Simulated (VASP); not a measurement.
# Ta2Co7Ni7 in VASP: further runs

Runs on Ta2Co7Ni7. Level: PBE. Tasks: single point.

Everything below comes from runs of VASP 6.6.1. Logs are shortened: lines on timing, memory, paths and dates and some standing lists are left out, and cuts for length are marked.

**1. The cell of the first run**

The cell holds a disordered packing, 16 atoms: a = 5.636 Å, b = 5.765 Å, c = 5.973 Å, α = 92.28°, β = 87.51°, γ = 85.05°.

**2. Single point, PBE**

Contents of INCAR:

```
SYSTEM = Ta2Co7Ni7
PREC = Accurate ; ENCUT = 400
EDIFF = 1E-6 ; ISMEAR = -1
SIGMA = 0.1749 ; LREAL = Auto
LASPH = .TRUE. ; NELM = 120
ALGO = Normal ; ISIF = 2
LWAVE = .FALSE. ; LCHARG = .FALSE.
GGA = PE ; NBANDS = 92
ISYM = -1 ; GGA_COMPAT = .FALSE.
```

Contents of KPOINTS:

```
explicit points
1
Reciprocal
  0.25000000   0.25000000   0.25000000 1
```

Contents of POSCAR:

```
Ta2Co7Ni7
1.0
    5.6289370000      0.2476520000      0.1288210000
    0.2476520000      5.7582790000     -0.1194910000
    0.1288210000     -0.1194910000      5.9706240000
Co Ni Ta
7 7 2
Direct
    0.6171508717      0.2457929588      0.5855761565
    0.3492177485      0.3970259913      0.9741813340
    0.0881173910      0.7211579586      0.1648841922
    0.5894126646      0.6709202158      0.6667197932
    0.8691842738     -0.0545646788      0.9070689805
    0.1829510844      0.7439066352      0.7668540518
    0.3959496617      0.4680218656      0.3562210197
    0.4779088550      1.0463001176      0.8365239129
    0.4875481769      0.7975887224      0.1340742995
    0.3078970178      0.9566193730      0.4597882573
    0.8188899670      0.4512434495      0.9818012835
    0.8705869859      0.5199051927      0.4042209165
    0.6605070059      0.1694838855      0.2013154112
    0.9176425024      0.9221809873      0.4829352348
    0.1260488869      0.2686183535      0.7120258673
    0.0996801246      0.1585628111      0.2020979609
```

Potentials or basis: VASP PAW PBE potentials, release 64 (Co, Ni, Ta_pv).

The run is started by

```sh
cat potpaw_PBE.64/Co/POTCAR potpaw_PBE.64/Ni/POTCAR potpaw_PBE.64/Ta_pv/POTCAR > POTCAR
mpirun -np 1 vasp_std > vasp.out
```

OUTCAR:

```text
SYSTEM = Ta2Co7Ni7
   PREC = Accurate
   ENCUT = 400
   EDIFF = 1E-6
   ISMEAR = -1
   LREAL = Auto
   LASPH = .TRUE.
   NELM = 120
   ISIF = 2
   GGA = PE
   ISYM = -1

 ion  position               nearest neighbor table
   1  0.617  0.246  0.586-   8 2.09   7 2.25  13 2.32  14 2.45   4 2.47  12 2.47  10 2.63   2 2.78
                            15 2.83  11 2.92   5 2.96  15 3.01
   2  0.349  0.397  0.974-  15 2.20   8 2.20   7 2.33  16 2.46   3 2.48   6 2.53  13 2.57   9 2.66
                            11 2.69   1 2.78   4 2.84  11 2.98
   3  0.088  0.721  0.165-  12 2.26  14 2.31   9 2.33   5 2.37   6 2.43   2 2.48   7 2.51  11 2.52
                            16 2.53  10 2.60  16 3.25
   4  0.589  0.671  0.667-  12 2.27   6 2.34   8 2.38   1 2.47   7 2.49  10 2.58  11 2.63  14 2.67
                             5 2.74   2 2.84   9 2.88
   5  0.869  0.945  0.907-   6 2.15   8 2.29  13 2.35   3 2.37  14 2.53  16 2.57   9 2.71  15 2.72
                             4 2.74  11 2.92  11 2.94   1 2.96
   6  0.183  0.744  0.767-   5 2.15   4 2.34  10 2.36   3 2.43  14 2.50   2 2.53   8 2.55  15 2.79
                             9 2.87   7 3.02  11 3.04  15 3.05
   7  0.396  0.468  0.356-   1 2.25  13 2.31   2 2.33   9 2.44   4 2.49   3 2.51  16 2.71  12 2.74
                            10 2.86  15 2.89  12 2.95   6 3.02
   8  0.478  0.046  0.837-   1 2.09   2 2.20   5 2.29   9 2.33   4 2.38  15 2.43  10 2.54   6 2.55
                            13 2.55  16 3.00
   9  0.488  0.798  0.134-  10 2.28   8 2.33   3 2.33   7 2.44  13 2.46   2 2.66   5 2.71  11 2.71
                             6 2.87   4 2.88  16 2.89
  10  0.308  0.957  0.460-  14 2.22  16 2.27   9 2.28   6 2.36  15 2.43   8 2.54   4 2.58   3 2.60
                             1 2.63  13 2.85   7 2.86
  11  0.819  0.451  0.982-  13 2.34  15 2.45   3 2.52  12 2.57   4 2.63  16 2.64   2 2.69   9 2.71
                             5 2.92   1 2.92   5 2.94   2 2.98   6 3.04
  12  0.871  0.520  0.404-   3 2.26   4 2.27  14 2.39   1 2.47  11 2.57  16 2.58  13 2.70   7 2.74
                            15 2.76   7 2.95
  13  0.661  0.169  0.201-   7 2.31   1 2.32  11 2.34   5 2.35   9 2.46  16 2.47   8 2.55   2 2.57
                            14 2.65  12 2.70  10 2.85  16 3.17
  14  0.918  0.922  0.483-  10 2.22   3 2.31  12 2.39  16 2.45   1 2.45   6 2.50   5 2.53  13 2.65
                             4 2.67  15 2.75
  15  0.126  0.269  0.712-   2 2.20  10 2.43   8 2.43  11 2.45   5 2.72  14 2.75  12 2.76   6 2.79
                             1 2.83   7 2.89   1 3.01  16 3.02   6 3.05  16 3.10
  16  0.100  0.159  0.202-  10 2.27  14 2.45   2 2.46  13 2.47   3 2.53   5 2.57  12 2.58  11 2.64
                             7 2.71   9 2.89   8 3.00  15 3.02  15 3.10  13 3.17   3 3.25

IMPORTANT INFORMATION: All symmetrisations will be switched off!
NOSYMM: (Re-)initialisation of all symmetry stuff for point group C_1.

----------------------------------------------------------------------------------------

                                     Primitive cell

  volume of cell :     192.9760

  direct lattice vectors                    reciprocal lattice vectors
     5.628937000  0.247652000  0.128821000     0.178085537 -0.007742049 -0.003997281
     0.247652000  5.758279000 -0.119491000    -0.007742049  0.174071727  0.003650765
     0.128821000 -0.119491000  5.970624000    -0.003997281  0.003650765  0.167645989

  length of vectors
     5.635854692  5.764840558  5.973208844     0.178298559  0.174282051  0.167733372

  position of ions in fractional coordinates (direct lattice)
     0.617150872  0.245792959  0.585576156
     0.349217749  0.397025991  0.974181334
     0.088117391  0.721157959  0.164884192
     0.589412665  0.670920216  0.666719793
     0.869184274  0.945435321  0.907068980
     0.182951084  0.743906635  0.766854052
[... 8 lines left out ...]
     0.126048887  0.268618354  0.712025867
     0.099680125  0.158562811  0.202097961

  ion indices of the primitive-cell ions
   primitive index   ion index
                 1           1
                 2           2
                 3           3
                 4           4
                 5           5
                 6           6
[... 8 lines left out ...]
                15          15
                16          16

----------------------------------------------------------------------------------------

 KPOINTS: explicit points

Read explicit list of k-points.

 Found      1 k-points:

 Following reciprocal coordinates:
            Coordinates               Weight
  0.250000  0.250000  0.250000      1.000000
   k-points           NKPTS =      1   k-points in BZ     NKDIM =      1   number of bands    NBANDS=     92
   number of dos      NEDOS =    301   number of ions     NIONS =     16
   total plane-waves  NPLWV =  64000
   dimension x,y,z NGX =    40 NGY =   40 NGZ =   40
   dimension x,y,z NGXF=    80 NGYF=   80 NGZF=   80
   ions per type =               7   7   2
   NGX,Y,Z   is equivalent  to a cutoff of  11.80, 11.54, 11.13 a.u.
   NGXF,Y,Z  is equivalent  to a cutoff of  23.60, 23.07, 22.27 a.u.
 SYSTEM =  Ta2Co7Ni7
   PREC   = accura    normal or accurate (medium, high low for compatibility)
   ISTART =      0    job   : 0-new  1-cont  2-samecut
   ICHARG =      2    charge: 1-file 2-atom 10-const
   ISPIN  =      1    spin polarized calculation?
   LNONCOLLINEAR =      F non collinear calculations
   LSORBIT =      F    spin-orbit coupling
   LASPH  =      T    aspherical Exc in radial PAW
   ENCUT  =  400.0 eV  29.40 Ry    5.42 a.u.   9.19  9.40  9.74*2*pi/ulx,y,z
   NELM   =    120;   NELMIN=  2; NELMDL= -5     # of ELM steps
   EDIFF  = 0.1E-05   stopping-criterion for ELM
   LREAL  =      T    real-space projection
   EDIFFG = 0.1E-04   stopping-criterion for IOM
   NSW    =      0    number of steps for IOM
   IBRION =     -1    ionic relax: 0-MD 1-quasi-New 2-CG
   NFREE  =      0    steps in history (QN), initial steepest desc. (CG)
   ISIF   =      2    stress and relaxation
   ISYM   =     -1    0-nonsym 1-usesym 2-fastsym
   POTIM  = 0.5000    time-step for ionic-motion
   TEBEG  =    0.0;   TEEND  =   0.0 temperature during run
   PSTRESS=    0.0 pullay stress
   NELECT =     155.0000    total number of electrons
   NUPDOWN=      -1.0000    fix difference up-down
   EMIN   =  10.00;   EMAX   =-10.00  energy-range for DOS
   EFERMI =   0.00;   METHOD = LEGACY
   ISMEAR =    -1;   SIGMA  =   0.17  broadening in eV -4-tet -1-fermi 0-gaus
   EFERMI_NEDOS =   21; number of points for ismear=-14 and -15
   IALGO  =     38    algorithm
   IMIX   =      4    mixing-type and parameters
     AMIX     =   0.40;   BMIX     =  1.00
     AMIX_MAG =   1.60;   BMIX_MAG =  1.00
  volume/ion in A,a.u.               =      12.06        81.39
  Fermi-wavevector in a.u.,A,eV,Ry     =   1.521777  2.875741 31.508432  2.315804
  Thomas-Fermi vector in A             =   2.630446
   LORBIT       =      0    0 simple, 1 ext, 2 COOP (PROOUT), +10 PAW based schemes
   GGA     = PE    functional components
   LHFCALC =     F    Hartree Fock is set to
   AEXX    =    0.0000 exact exchange contribution
   IVDW    =     0    specifies the selected vdW correction
   LEPSILON=     F    determine dielectric tensor
   LRPA    =     F    only Hartree local field effects (RPA)
 non-spin polarized calculation
  energy-cutoff  :      400.00
  volume of cell :      192.98
 maximum number of plane-waves:      3504
 NGX is ok and might be reduce to    36
   NGX = 19   NGY = 19   NGZ = 19

 number of electron     154.9999989 magnetization

 Free energy of the ion-electron system (eV)
  ---------------------------------------------------
  ext. energy  EPLUGINS =         0.00000000
  ---------------------------------------------------
  free energy    TOTEN  =      -107.52121521 eV

  energy without entropy =     -104.83847248  energy(sigma->0) =     -106.17984384

 E-fermi :   8.7446     XC(G=0): -12.9747

 val. band max:        8.6857622818   @ k =   0.2500   0.2500   0.2500
 cond. band min:       8.7591365591   @ k =   0.2500   0.2500   0.2500
 fundamental gap:      0.0733742774
 Fermi energy:         8.7445786875

 k-point     1 :       0.2500    0.2500    0.2500
  band No.  band energies     occupation
      1     -26.0459      2.00000
      2     -25.9416      2.00000
      3     -25.8913      2.00000
      4     -25.8342      2.00000
      5     -25.7750      2.00000
      6     -25.7050      2.00000
[... 81 lines left out ...]
     88      10.0975      0.00087
     89      10.3947      0.00016
 [bands above 89 left out]

------------------------ aborting loop because EDIFF is reached ----------------------------------------

  FORCE on cell =-STRESS in cart. coord.  units (eV):
  Direction    XX          YY          ZZ          XY          YZ          ZX
  --------------------------------------------------------------------------------------
  -------------------------------------------------------------------------------------
  Total        6.1981791      6.1253882     12.4019130     -6.2299396     -0.8267723     -3.3711394
  in kB       51.4601832     50.8558391    102.9664847    -51.7238736     -6.8642507    -27.9887765
  external PRESSURE =      68.4275023 kB  Pullay stress =       0.0000000 kB

 VOLUME and BASIS-vectors are now :
 -----------------------------------------------------------------------------
  energy-cutoff  :      400.00
  volume of cell :      192.98
      direct lattice vectors                 reciprocal lattice vectors
     5.628937000  0.247652000  0.128821000     0.178085537 -0.007742049 -0.003997281
     0.247652000  5.758279000 -0.119491000    -0.007742049  0.174071727  0.003650765
     0.128821000 -0.119491000  5.970624000    -0.003997281  0.003650765  0.167645989

 POSITION                                       TOTAL-FORCE (eV/Angst)
 -----------------------------------------------------------------------------------
      3.61021      1.49821      3.54639         1.071623      1.225673     -0.054207
      2.18954      2.25627      5.81402         2.083229      3.331397      1.212406
      0.69584      4.15475      0.90964         0.091569     -0.655836     -0.723036
      3.56981      3.92965      3.97649         0.150435     -0.285353      0.709474
      5.24357      5.55095      5.41477        -0.323048      0.255088     -0.349065
      1.31284      4.23730      4.51328         0.619348     -1.260982     -0.250798
[... 8 lines left out ...]
      0.86777      1.49292      4.23538        -2.622703      0.440981     -2.261245
      0.62640      0.91359      1.20055         0.218457      1.233814     -1.938488
 -----------------------------------------------------------------------------------
    total drift:                                0.003362     -0.007199     -0.008082

  FREE ENERGIE OF THE ION-ELECTRON SYSTEM (eV)
  ---------------------------------------------------
  free  energy   TOTEN  =      -107.5212152101 eV

  energy  without entropy=     -104.8384724757  energy(sigma->0) =     -106.17984384
```

It took 1.9 min on 1 thread of Intel Xeon Platinum 8259CL at 2.50GHz (Skylake/Cascade Lake), shared host; peak memory 0.25 GiB.

What came out:

```
Free energy            : -107.5212 eV
Pressure               : 6.8 GPa
Largest force          : 4.112 eV/Å
Band gap on the k mesh : zero (an odd number of electrons rules out a gap without spin polarisation)
```

Forces in eV/Å, atoms in the order of the input:
```
Co   1.072  1.226 -0.054
Co   2.083  3.331  1.212
Co   0.092 -0.656 -0.723
Co   0.150 -0.285  0.709
Co  -0.323  0.255 -0.349
Co   0.619 -1.261 -0.251
Co  -1.018  1.060  1.070
Ni  -0.499 -2.750  1.167
Ni   1.350 -0.804 -1.152
Ni   3.252 -1.298  1.317
Ni  -0.709  1.026 -0.519
Ni  -0.192 -0.816 -0.022
Ni  -0.973 -0.496  0.436
Ni  -2.500 -0.206  1.357
Ta  -2.623  0.441 -2.261
Ta   0.218  1.234 -1.938
```

Stress tensor (GPa, compression positive):
```
 5.15 -5.17 -2.80
-5.17  5.09 -0.69
-2.80 -0.69 10.30
```

Caveat: the atoms stand as in a frame of molecular dynamics; spin-orbit coupling is left out, which moves the levels of the heavy elements; the run has no spin polarisation. Spin polarisation is off, so any magnetic state and its effect on volume and gap are missing.

**3. Single point, PBE**

Contents of INCAR:

```
ALGO = Normal ; EDIFF = 1E-6
ENCUT = 400 ; GGA = PE
GGA_COMPAT = False ; ISIF = 2
ISMEAR = -1 ; ISYM = -1
LASPH = True ; LCHARG = True
LELF = True ; LREAL = Auto
LVHAR = True ; LWAVE = False
NBANDS = 92 ; NELM = 120
PREC = Accurate ; SIGMA = 0.1749
```

KPOINTS is that of step 2.

Contents of POSCAR:

```
Ta2Co7Ni7
1.0
    5.6289370000      0.2476520000      0.1288210000
    0.2476520000      5.7582790000     -0.1194910000
    0.1288210000     -0.1194910000      5.9706240000
Co Ni Ta
7 7 2
Direct
    0.5641220132      0.2585351012      0.6343840871
    0.3742234971      0.4661708598      0.9804175204
    0.0914265153      0.6710868058      0.1726575277
    0.6120282969      0.6763868697      0.6978964085
    0.8777728635     -0.0741678488      0.9044617500
    0.0886850429      0.6815174858      0.7343469812
    0.3863002861      0.5200191850      0.3962105172
    0.4012633048      1.0128057078      0.8555497761
    0.5481308672      0.8090836953      0.1694885582
    0.3745637273      0.9123883504      0.4845062296
    0.7742708466      0.4840097867      1.0227307010
    0.8511131334      0.4597196705      0.4168597986
    0.5812516778      0.2010205084      0.2501051346
    0.8974814219      0.9740294207      0.4972192681
    0.0973629937      0.2458087395      0.6455920744
    0.0925885129      0.1315658771      0.1720025568
```

Potentials or basis: VASP PAW PBE potentials, release 64 (Co, Ni, Ta_pv).

The run is started by

```sh
cat potpaw_PBE.64/Co/POTCAR potpaw_PBE.64/Ni/POTCAR potpaw_PBE.64/Ta_pv/POTCAR > POTCAR
mpirun -np 1 vasp_std > vasp.out
```

Run time: 1.8 min. Hardware: 1 thread of Intel Xeon Platinum 8259CL at 2.50GHz (Skylake/Cascade Lake), shared host; peak memory 0.25 GiB.

Results (log left out):

```yaml
Free_energy: -107.0561 eV
Pressure: 6.3 GPa
Largest_force: 4.607 eV/Å
Band_gap_on_the_k_mesh: zero (an odd number of electrons rules out a gap without spin polarisation)
```

Forces in eV/Å, atoms in the order of the input:
```
Co   0.855  0.789  0.968
Co  -0.156 -1.120 -0.813
Co  -0.371  1.594  0.318
Co   0.043 -0.759  0.666
Co  -2.455  2.708  1.507
Co   1.995 -2.034 -1.507
Co  -0.758 -0.337  0.358
Ni   0.134 -0.415  1.999
Ni   0.685 -0.587 -1.773
Ni  -1.593  0.983  0.450
Ni   1.241 -1.362 -1.419
Ni  -0.514  1.407 -0.561
Ni   0.981 -1.097 -1.475
Ni  -2.498 -2.927 -1.283
Ta   1.719  2.154  3.692
Ta   0.693  1.003 -1.128
```

Stress tensor (GPa, compression positive):
```
-0.49 -5.35 -1.50
-5.35  8.49  4.45
-1.50  4.45 10.76
```

Levels at points of the mesh, in eV from the Fermi level:
| k point | band 76 | band 77 | band 78 | band 79 | band 80 | band 81 |
| --- | --- | --- | --- | --- | --- | --- |
| (0.25, 0.25, 0.25) | -0.16 | -0.12 | -0.03 | 0.02 | 0.05 | 0.18 |

Caveat: the atoms stand as in a frame of molecular dynamics; spin-orbit coupling is left out, which moves the levels of the heavy elements; the run has no spin polarisation.
